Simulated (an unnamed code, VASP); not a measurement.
# One calculation of CoO, two programs

INCAR

```
SYSTEM = CoO
PREC = Accurate ; ENCUT = 520
EDIFF = 1E-6 ; ISMEAR = 0
SIGMA = 0.15 ; LREAL = .FALSE.
LASPH = .TRUE. ; NELM = 150
ALGO = Normal ; ISIF = 2
LWAVE = .FALSE. ; LCHARG = .TRUE.
ISPIN = 2 ; MAGMOM = 2.57 2.57 0.32 0.32
LORBIT = 11 ; LMAXMIX = 4
GGA = PS ; LVHAR = .TRUE.
NBANDS = 27 ; KPAR = 4
```

The input KPOINTS:

```
Automatic mesh
0
G
  20 20 14
  0 0 0
```

File POSCAR:

```
CoO
1.0
    0.0000000000     -2.0834561500     -2.0834561500
    0.0000000000      2.0834561500     -2.0834561500
    4.1669122999      0.0000000000      0.0000000000
Co O
2 2
Direct
    0.5000000000      0.5000000000      0.5389977010
    0.0000000000      0.0000000000     -0.0389977010
    0.5000000000      0.5000000000      0.0348376491
    1.0000000000      0.0000000000      0.4651623509
```

Input for the unnamed code:

```yaml
crystal:
  lattice:
    - [0.0, -2.08345615, -2.08345615]
    - [0.0, 2.08345615, -2.08345615]
    - [4.1669122999, 0.0, 0.0]
  atoms:
    - { symbol: Co, position: [0.5, 0.5, 0.538997701], spin: 2.57 }
    - { symbol: Co, position: [0.0, 0.0, -0.038997701], spin: 2.57 }
    - { symbol: O, position: [0.5, 0.5, 0.0348376491], spin: 0.32 }
    - { symbol: O, position: [1.0, 0.0, 0.4651623509], spin: 0.32 }
basis:
  ecutwfc: 420
kpoints:
  mp_grid: { grid: [20, 20, 14] }
hamiltonian:
  xc: pbesol
scf:
  occupations: { method: gaussian, width: 0.15 }
output:
  forces: true
  stress: true
  eigenvalues: true
  populations: true
magnetization:
  spin_polarized: true
```

Change from the starting cell: mode 1 (-122.5 1/cm) frozen in, largest displacement +0.163 Å.

Alike in both runs: task single point; functional PBEsol; k mesh 20 × 20 × 14; occupations gaussian, width 0.15 eV; collinear spin.

|  | VASP | unnamed code |
| --- | --- | --- |
| version | VASP 6.6.1 | unnamed code |
| potentials or method | VASP PAW PBE potentials, release 64 (Co, O) | scalar-relativistic, plane waves, PAW |
| plane-wave cutoff (eV) | 520 | 420 |
| valence electrons in the cell | 30 | 46 |

|  | VASP | unnamed code | unnamed code less VASP |
| --- | --- | --- | --- |
| gap on the k mesh at the Fermi level (eV) | none | none | - |
| pressure (GPa) | -2.7 | -1.8 | +0.88 |
| traceless stress, the component that is largest in VASP (GPa) | -0.82 | -0.59 | +0.224 |
| rms of the force components (eV/Å) | 0.197 | 0.177 | -0.0200 |
| net moment per atom (μB) | 1.41 | 1.43 | +0.019 |
| size of the moment on the site where the two differ most (μB) | 2.46 | 2.40 | -0.059 |

VASP's potentials were made for PBE, not for PBEsol. Site moments also hang on the region over which each program counts them. Atom by atom the forces differ by 0.020 eV/Å (rms over components). A gap of «none» marks a metal or a gap that the smearing closes. With one functional, cell and mesh, what is left measures potentials, basis and numerics. VASP's potentials hold 30 valence electrons a cell and the unnamed code's 46, so a difference there can come from the potentials and not from the codes.

Time and hardware:

- unnamed code: 41 s of wall time on 2 threads of a virtual AMD Turin (Zen 5), started by `dft run input.yaml --threads 2 --pin off --max-ram 5120MiB --backend cpu --events-out ev --progress --plain --runs-dir out`.

Each time is that of a single run on a shared host, so it is rough. A time includes anything else that the run computed. The unnamed code was a development build. These times show the scale of the cost.
